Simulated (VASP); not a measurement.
A run of VASP 6.6.1 is set up as follows.

INCAR

```
PREC = Accurate
ENCUT = 520
EDIFF = 1E-6
ISMEAR = -1
SIGMA = 0.02
LREAL = False
LASPH = True
NELM = 60
ALGO = Normal
ISIF = 2
LWAVE = False
LCHARG = False
GGA = PE
NBANDS = 11
```

The input KPOINTS:

```
regular mesh
0
Gamma
  10 10 10
```

File POSCAR:

```
BP
1.0
    0.0170123676      2.2683156840      2.2683156840
    2.2683156840      0.0170123676      2.2683156840
    2.2853280516      2.2853280516      0.0000000000
B P
1 1
Direct
    0.0005778861      0.0005778861     -0.0005778861
    0.2494221139      0.2494221139      0.2505778861
```

Potentials or basis: VASP PAW PBE potentials, release 64 (B, P).

The run is started by

```console
$ cat potpaw_PBE.64/B/POTCAR potpaw_PBE.64/P/POTCAR > POTCAR
$ mpirun -np 1 vasp_std > vasp.out
```

(1) Estimate the pressure.

(2) Predict the largest force.

(3) Estimate the band gap on the k mesh.

## Answers

(1) 1.1 GPa.

(2) 0.010 eV/Å.

(3) 1.16 eV (least direct gap 3.22 eV).

Caveat: the cell differs from its parent crystal (shear xy strain +1.5%).

Time and hardware: the PBE single point behind this (2 atoms in its input) needed 10 s on one MPI rank of Intel Xeon 6975P-C (Granite Rapids). The host was shared with other jobs, which can slow a run.
